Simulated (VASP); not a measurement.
# InBiO (P6_3/mmc) in VASP: a series of runs

InBiO is run at these levels: PBE; tasks: relaxation of cell and atoms, single point.

Everything below comes from runs of VASP 6.6.1. Logs are shortened: lines on timing, memory, paths and dates and some standing lists are left out, and cuts for length are marked.

## 1. The cell of the first run

It takes space group P6_3/mmc (No. 194, hexagonal). Conventional cell: a = 4.627 Å, b = 4.627 Å, c = 7.572 Å, α = 90.00°, β = 90.00°, γ = 120.00°. In (site symmetry -6m2) has 3 O at 2.67 Å and 6 Bi at 3.27 Å within 3.5 Å. Within 4.3 Å of Bi (site symmetry -3m) lie 6 In at 3.27 Å and 6 O at 3.27 Å and 2 Bi at 3.79 Å. Within 3.5 Å of O (site symmetry -6m2) lie 3 In at 2.67 Å and 6 Bi at 3.27 Å.

## 2. Relaxation of cell and atoms, PBE

Input file INCAR:

```
PREC = Accurate ; ENCUT = 600
EDIFF = 1E-6 ; ISMEAR = 0
SIGMA = 0.1 ; LREAL = F
LASPH = T ; NELM = 60
ALGO = Normal ; ISIF = 3
LWAVE = F ; LCHARG = F
GGA = PE ; IBRION = 2
NSW = 90 ; EDIFFG = -0.04
```

Input file KPOINTS:

```
Automatic mesh
0
Gamma
  6 6 2
```

Input file POSCAR:

```
InBiO
1.0
    4.6266659400      0.0000000000      0.0000000000
   -2.3133329700      4.0068102400      0.0000000000
    0.0000000000      0.0000000000      7.5720313900
In Bi O
2 2 2
Direct
    0.6666666700      0.3333333300      0.2500000000
    0.3333333300      0.6666666700      0.7500000000
    0.0000000000      0.0000000000      0.0000000000
    0.0000000000      0.0000000000      0.5000000000
    0.6666666700      0.3333333300      0.7500000000
    0.3333333300      0.6666666700      0.2500000000
```

Potentials or basis: VASP PAW PBE potentials, release 64 (In_d, Bi_d, O).

Run with:

```console
$ cat potpaw_PBE.64/In_d/POTCAR potpaw_PBE.64/Bi_d/POTCAR potpaw_PBE.64/O/POTCAR > POTCAR
$ mpirun -np 1 vasp_std > vasp.out
```

OUTCAR:

```text
PREC = Accurate
   ENCUT = 600
   EDIFF = 1E-6
   ISMEAR = 0
   LREAL = F
   LASPH = T
   NELM = 60
   ISIF = 3
   GGA = PE
   IBRION = 2
   NSW = 90
   EDIFFG = -0.04

 ion  position               nearest neighbor table
   1  0.667  0.333  0.250-   6 2.67   6 2.67   6 2.67   3 3.27   4 3.27   3 3.27   4 3.27   3 3.27
                             4 3.27
   2  0.333  0.667  0.750-   5 2.67   5 2.67   5 2.67   3 3.27   4 3.27   4 3.27   3 3.27   4 3.27
                             3 3.27
   3  0.000  0.000  0.000-   1 3.27   2 3.27   1 3.27   2 3.27   1 3.27   2 3.27   4 3.79   4 3.79

   4  0.000  0.000  0.500-   1 3.27   2 3.27   1 3.27   2 3.27   1 3.27   2 3.27   3 3.79   3 3.79

   5  0.667  0.333  0.750-   2 2.67   2 2.67   2 2.67
   6  0.333  0.667  0.250-   1 2.67   1 2.67   1 2.67

  LATTYP: Found a hexagonal cell.
 ALAT       =     4.6266659400
 C/A-ratio  =     1.6366064653

  Lattice vectors:

 A1 = (   4.6266659400,   0.0000000000,   0.0000000000)
 A2 = (  -2.3133329700,   4.0068102400,   0.0000000000)
 A3 = (   0.0000000000,   0.0000000000,   7.5720313900)

Analysis of symmetry for initial positions (statically):
=====================================================================
 Subroutine PRICEL returns:
 Original cell was already a primitive cell.

 Routine SETGRP: Setting up the symmetry group for a
 hexagonal supercell.

 Subroutine GETGRP returns: Found 24 space group operations
 (whereof 12 operations were pure point group operations)
 out of a pool of 24 trial point group operations.

The static configuration has the point symmetry D_3d.
 The point group associated with its full space group is D_6h.

Analysis of symmetry for dynamics (positions and initial velocities):
=====================================================================
 Subroutine PRICEL returns:
 Original cell was already a primitive cell.

 Routine SETGRP: Setting up the symmetry group for a
 hexagonal supercell.

 Subroutine GETGRP returns: Found 24 space group operations
 (whereof 12 operations were pure point group operations)
 out of a pool of 24 trial point group operations.

The dynamic configuration has the point symmetry D_3d.
 The point group associated with its full space group is D_6h.

 Subroutine INISYM returns: Found 24 space group operations
 (whereof 12 operations are pure point group operations),
 and found     1 'primitive' translations

----------------------------------------------------------------------------------------

                                     Primitive cell

  volume of cell :     140.3716

  direct lattice vectors                    reciprocal lattice vectors
     4.626665940  0.000000000  0.000000000     0.216138362  0.124787542  0.000000000
    -2.313332970  4.006810240  0.000000000     0.000000000  0.249575083  0.000000000
     0.000000000  0.000000000  7.572031390     0.000000000  0.000000000  0.132064957

  length of vectors
     4.626665940  4.626665941  7.572031390     0.249575083  0.249575083  0.132064957

  position of ions in fractional coordinates (direct lattice)
     0.666666670  0.333333330  0.250000000
     0.333333330  0.666666670  0.750000000
     0.000000000  0.000000000  0.000000000
     0.000000000  0.000000000  0.500000000
     0.666666670  0.333333330  0.750000000
     0.333333330  0.666666670  0.250000000

  ion indices of the primitive-cell ions
   primitive index   ion index
                 1           1
                 2           2
                 3           3
                 4           4
                 5           5
                 6           6

----------------------------------------------------------------------------------------

 KPOINTS: Automatic mesh

Automatic generation of k-mesh.
 Grid dimensions read from file:
 generate k-points for:    6    6    2

 Generating k-lattice:

  Cartesian coordinates                     Fractional coordinates (reciprocal lattice)
     0.036023060  0.020797924  0.000000000     0.166666667 -0.000000000  0.000000000
     0.000000000  0.041595847  0.000000000     0.000000000  0.166666667  0.000000000
     0.000000000  0.000000000  0.066032479     0.000000000  0.000000000  0.500000000

  Length of vectors
     0.041595847  0.041595847  0.066032479

  Shift w.r.t. Gamma in fractional coordinates (k-lattice)
     0.000000000  0.000000000  0.000000000

 Subroutine IBZKPT returns following result:
 ===========================================

 Found     14 irreducible k-points:

 Following reciprocal coordinates:
            Coordinates               Weight
  0.000000  0.000000  0.000000      1.000000
  0.166667  0.000000  0.000000      6.000000
  0.333333  0.000000  0.000000      6.000000
  0.500000  0.000000  0.000000      3.000000
  0.166667  0.166667  0.000000      6.000000
  0.333333  0.166667  0.000000     12.000000
  0.333333  0.333333  0.000000      2.000000
  0.000000  0.000000  0.500000      1.000000
  0.166667  0.000000  0.500000      6.000000
  0.333333  0.000000  0.500000      6.000000
  0.500000  0.000000  0.500000      3.000000
  0.166667  0.166667  0.500000      6.000000
  0.333333  0.166667  0.500000     12.000000
  0.333333  0.333333  0.500000      2.000000
   k-points           NKPTS =     14   k-points in BZ     NKDIM =     14   number of bands    NBANDS=     40
   number of dos      NEDOS =    301   number of ions     NIONS =      6
   total plane-waves  NPLWV =  96000
   dimension x,y,z NGX =    40 NGY =   40 NGZ =   60
   dimension x,y,z NGXF=    80 NGYF=   80 NGZF=  120
   ions per type =               2   2   2
   NGX,Y,Z   is equivalent  to a cutoff of  14.37, 14.37, 13.17 a.u.
   NGXF,Y,Z  is equivalent  to a cutoff of  28.75, 28.75, 26.35 a.u.
 SYSTEM =  unknown system
   PREC   = accura    normal or accurate (medium, high low for compatibility)
   ISTART =      0    job   : 0-new  1-cont  2-samecut
   ICHARG =      2    charge: 1-file 2-atom 10-const
   ISPIN  =      1    spin polarized calculation?
   LNONCOLLINEAR =      F non collinear calculations
   LSORBIT =      F    spin-orbit coupling
   LASPH  =      T    aspherical Exc in radial PAW
   ENCUT  =  600.0 eV  44.10 Ry    6.64 a.u.   9.24  9.24 15.12*2*pi/ulx,y,z
   NELM   =     60;   NELMIN=  2; NELMDL= -5     # of ELM steps
   EDIFF  = 0.1E-05   stopping-criterion for ELM
   LREAL  =      F    real-space projection
   EDIFFG = -.4E-01   stopping-criterion for IOM
   NSW    =     90    number of steps for IOM
   IBRION =      2    ionic relax: 0-MD 1-quasi-New 2-CG
   NFREE  =      1    steps in history (QN), initial steepest desc. (CG)
   ISIF   =      3    stress and relaxation
   ISYM   =      2    0-nonsym 1-usesym 2-fastsym
   POTIM  = 0.5000    time-step for ionic-motion
   TEBEG  =    0.0;   TEEND  =   0.0 temperature during run
   PSTRESS=    0.0 pullay stress
   NELECT =      68.0000    total number of electrons
   NUPDOWN=      -1.0000    fix difference up-down
   EMIN   =  10.00;   EMAX   =-10.00  energy-range for DOS
   EFERMI =   0.00;   METHOD = LEGACY
   ISMEAR =     0;   SIGMA  =   0.10  broadening in eV -4-tet -1-fermi 0-gaus
   EFERMI_NEDOS =   21; number of points for ismear=-14 and -15
   IALGO  =     38    algorithm
   IMIX   =      4    mixing-type and parameters
     AMIX     =   0.40;   BMIX     =  1.00
     AMIX_MAG =   1.60;   BMIX_MAG =  1.00
  volume/ion in A,a.u.               =      23.40       157.88
  Fermi-wavevector in a.u.,A,eV,Ry     =   1.285735  2.429686 22.491977  1.653114
  Thomas-Fermi vector in A             =   2.417851
   LORBIT       =      0    0 simple, 1 ext, 2 COOP (PROOUT), +10 PAW based schemes
   GGA     = PE    functional components
   LHFCALC =     F    Hartree Fock is set to
   AEXX    =    0.0000 exact exchange contribution
   IVDW    =     0    specifies the selected vdW correction
   LEPSILON=     F    determine dielectric tensor
   LRPA    =     F    only Hartree local field effects (RPA)
 conjugate gradient relaxation of ions
 non-spin polarized calculation
 Gauss-broadening in eV      SIGMA  =   0.10
  energy-cutoff  :      600.00
  volume of cell :      140.37
 maximum number of plane-waves:      4700
 NGX is ok and might be reduce to    40
   NGX = 19   NGY = 19   NGZ = 31

--------------------------------------- Ionic step        1  -------------------------------------------

 number of electron      68.0000002 magnetization

 Free energy of the ion-electron system (eV)
  ---------------------------------------------------
  ext. energy  EPLUGINS =         0.00000000
  ---------------------------------------------------
  free energy    TOTEN  =       -21.70477013 eV

  energy without entropy =      -21.66597706  energy(sigma->0) =      -21.68537360

------------------------ aborting loop because EDIFF is reached ----------------------------------------

  FORCE on cell =-STRESS in cart. coord.  units (eV):
  Direction    XX          YY          ZZ          XY          YZ          ZX
  --------------------------------------------------------------------------------------
  -------------------------------------------------------------------------------------
  Total       -7.4015990     -7.4015991     -1.0529554      0.0000000      0.0000000      0.0000000
  in kB      -84.4805658    -84.4805658    -12.0182496      0.0000000      0.0000000      0.0000000
  external PRESSURE =     -60.3264604 kB  Pullay stress =       0.0000000 kB
[... 101 lines left out ...]
  FREE ENERGIE OF THE ION-ELECTRON SYSTEM (eV)
  ---------------------------------------------------
  free  energy   TOTEN  =       -22.3544126369 eV

  energy  without entropy=      -22.3310919683  energy(sigma->0) =      -22.34275230

[... ionic steps 4 to 10 ...]

--------------------------------------- Ionic step       11  -------------------------------------------

 number of electron      68.0000102 magnetization

------------------------ aborting loop because EDIFF is reached ----------------------------------------

  FORCE on cell =-STRESS in cart. coord.  units (eV):
  Direction    XX          YY          ZZ          XY          YZ          ZX
  --------------------------------------------------------------------------------------
  -------------------------------------------------------------------------------------
  Total        7.7833723      7.7833723      5.6505843      0.0000000     -0.0000000      0.0000000
  in kB      106.6656574    106.6656575     77.4372945      0.0000000     -0.0000000      0.0000000
  external PRESSURE =      96.9228698 kB  Pullay stress =       0.0000000 kB
[... 65 lines left out ...]
  energy  without entropy=      -25.0590841079  energy(sigma->0) =      -25.07361994

--------------------------------------- Ionic step       13  -------------------------------------------

 number of electron      67.9999942 magnetization

 Free energy of the ion-electron system (eV)
  ---------------------------------------------------
  ext. energy  EPLUGINS =         0.00000000
  ---------------------------------------------------
  free energy    TOTEN  =       -25.09976904 eV

  energy without entropy =      -25.07073487  energy(sigma->0) =      -25.08525195

 E-fermi :   7.1751     XC(G=0): -10.3992

 val. band max:        7.1214377216   @ k =   0.3333   0.1667   0.0000
 cond. band min:       7.1784891961   @ k =   0.3333   0.3333   0.0000
 fundamental gap:      0.0570514744
 Fermi energy:         7.1750881867

 k-point     1 :       0.0000    0.0000    0.0000
  band No.  band energies     occupation
      1     -15.5784      2.00000
      2     -15.5784      2.00000
      3     -15.5783      2.00000
      4     -15.5783      2.00000
      5     -15.5147      2.00000
      6     -15.5118      2.00000
[... 624 lines left out ...]
  FREE ENERGIE OF THE ION-ELECTRON SYSTEM (eV)
  ---------------------------------------------------
  free  energy   TOTEN  =       -25.0997690358 eV

  energy  without entropy=      -25.0707348683  energy(sigma->0) =      -25.08525195

 reached required accuracy - stopping structural energy minimisation
```

Wall time 24 min (1 thread of Oxide Virtual Turin-like, shared host); peak memory 0.34 GiB.

What came out:

```
Free energy                            : -25.0998 eV
Relaxed volume                         : 21.37 Å³/atom
Relaxed cell                           : a = 3.687 Å, b = 3.687 Å, c = 10.894 Å, α = 90.00°, β = 90.00°, γ = 120.00°
Space group after relaxing (to 0.05 Å) : P6_3/mmc (No. 194)
Energy gained by relaxing              : 565.8 meV/atom
Ionic steps                            : 13
Pressure after relaxing                : -0.2 GPa
Band gap on the k mesh                 : zero (band 34 reaches 10.00 eV, above the bottom of band 35 at 7.12 eV)
```

Step by step:
| step | energy change (eV) | largest force (eV/Å) | pressure (GPa) | volume (Å³) |
| --- | --- | --- | --- | --- |
| 1 | 0.0000 | 0.0000 | -6.03 | 140.37 |
| 2 | -0.6179 | 0.0000 | 0.51 | 123.11 |
| 3 | -0.6496 | 0.0000 | 2.78 | 119.49 |
| 4 | -1.2079 | 0.0000 | 4.71 | 116.95 |
| 5 | -1.8533 | 0.0000 | 21.47 | 105.38 |
| 6 | -1.9634 | 0.0000 | 21.17 | 105.86 |
| 7 | -2.2123 | 0.0000 | 20.68 | 107.18 |
| 8 | -2.1982 | 0.0000 | 21.49 | 109.20 |
| 9 | -2.2987 | 0.0000 | 20.83 | 108.48 |
| 10 | -2.5477 | 0.0000 | 17.72 | 110.55 |
| 11 | -3.0856 | 0.0000 | 9.69 | 116.91 |
| 12 | -3.3834 | 0.0000 | -1.56 | 130.35 |
| 13 | -3.3950 | 0.0000 | -0.19 | 128.25 |

Final structure:
```
In Bi O
1.0
     3.68695    0.00000    0.00000
    -1.84348    3.19299    0.00000
     0.00000    0.00000   10.89403
In Bi O
2 2 2
Cartesian
  1.8435 1.0643 2.7235
  0.0000 2.1287 8.1705
  0.0000 0.0000 0.0000
  0.0000 0.0000 5.4470
  1.8435 1.0643 8.1705
  0.0000 2.1287 2.7235
```

Levels at points of the mesh, in eV from the Fermi level:
```csv
k point,band 31,band 32,band 33,band 34,band 35,band 36,band 37,band 38
"(0.00, 0.00, 0.00)",-3.40,-2.04,-0.31,2.82,3.30,3.30,3.56,3.56
"(0.50, 0.00, 0.00)",-3.19,-2.28,-0.26,-0.25,0.59,1.50,1.58,2.07
"(0.00, 0.00, 0.50)",-2.80,-2.80,1.03,1.03,3.42,3.42,3.42,3.42
"(0.50, 0.00, 0.50)",-2.42,-2.42,-0.65,-0.65,1.34,1.34,1.54,1.54
```

Caveat: the k points lie up to 0.33 Å⁻¹ apart in the final cell; spin-orbit coupling is left out, which moves the levels of the heavy elements.

[end of part 1 of 2]
